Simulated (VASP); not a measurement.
SnTe3:

```xyz
4
Lattice="5.0469 0.0000 0.0000 -2.5234 4.3707 0.0000 0.0000 0.0000 6.2077" Properties=species:S:1:pos:R:3 pbc="T T T"
Sn    0.0000    0.0000    5.9832
Te    2.7163    0.0000    1.6705
Te   -1.3581    2.3523    1.6705
Te    1.1653    2.0184    1.6705
```

The cell was generated, and may not be a known phase.

| Property | Result |
| --- | --- |
| Program | VASP 6.6.1 |
| Task | relaxation of cell and atoms |
| Functional | PBE |
| Potentials or basis | VASP PAW PBE potentials, release 64 (Sn_d, Te) |
| Cutoff | 600 eV |
| k mesh | 6 × 6 × 4 |
| Occupations | gaussian, width 0.1 eV |
| Spin | no spin polarisation |

At the start: pressure 33.5 GPa; volume 34.23 Å³/atom.

Q: How do energy, volume and symmetry change on relaxing?

A: Over 48 steps the energy falls by 1856.6 meV/atom and the volume is 34.53 Å³/atom (+0.9 %); space group P31m (No. 157, to 0.1 Å) before, P-62m (No. 189, to 0.1 Å).

Step by step:
```tsv
step	energy change (eV)	largest force (eV/Å)	pressure (GPa)	volume (Å³)
1	0.0000	2.6770	33.45	136.93
3	-6.5214	1.0785	-2.10	205.55
5	-6.5715	1.0106	-0.81	196.68
7	-6.7912	0.8514	-0.83	192.44
9	-7.0322	0.4584	0.24	179.40
11	-7.0651	0.3256	-0.87	182.59
13	-7.1095	0.4175	-0.67	179.06
15	-7.1745	0.6266	0.40	163.73
17	-7.2123	0.2879	-0.08	165.90
19	-7.2281	0.1331	-0.12	163.52
21	-7.2930	0.2772	0.71	151.27
23	-7.3013	0.3809	1.24	146.06
25	-7.3144	0.3523	1.03	145.38
27	-7.3414	0.2867	0.25	142.10
29	-7.3509	0.2533	-0.02	143.43
31	-7.3529	0.1297	-1.08	149.46
33	-7.3660	0.1973	-0.43	146.02
35	-7.3754	0.2134	0.01	144.49
37	-7.3892	0.1173	-0.55	144.35
39	-7.4004	0.1283	0.02	141.09
41	-7.4020	0.1359	0.33	139.62
43	-7.4169	0.1241	0.40	137.39
45	-7.4216	0.1039	-0.13	138.51
47	-7.4234	0.0828	-0.10	138.41
48	-7.4263	0.0219	0.00	138.11
```

Final structure:
```yaml
crystal:
  lattice:
    - [5.99407, 0.00000, 0.00000]
    - [-2.99704, 5.19102, 0.00000]
    - [0.00000, 0.00000, 4.43871]
  atoms:
    - { symbol: Sn, position: [0.00000, 0.00000, 0.81565] }
    - { symbol: Te, position: [0.60173, 0.00000, 0.31850] }
    - { symbol: Te, position: [0.00000, 0.60173, 0.31850] }
    - { symbol: Te, position: [0.39827, 0.39827, 0.31850] }
```

Caveat: a cell axis changed by over 15 % at a fixed basis, so the end point is rough.

The PBE cell relaxation behind this (4 atoms in its input) took 64 min of wall time on one MPI rank of Intel Xeon 8259CL. Launch command: `mpirun -np 1 vasp_std > vasp.out`. The host was shared with other jobs.
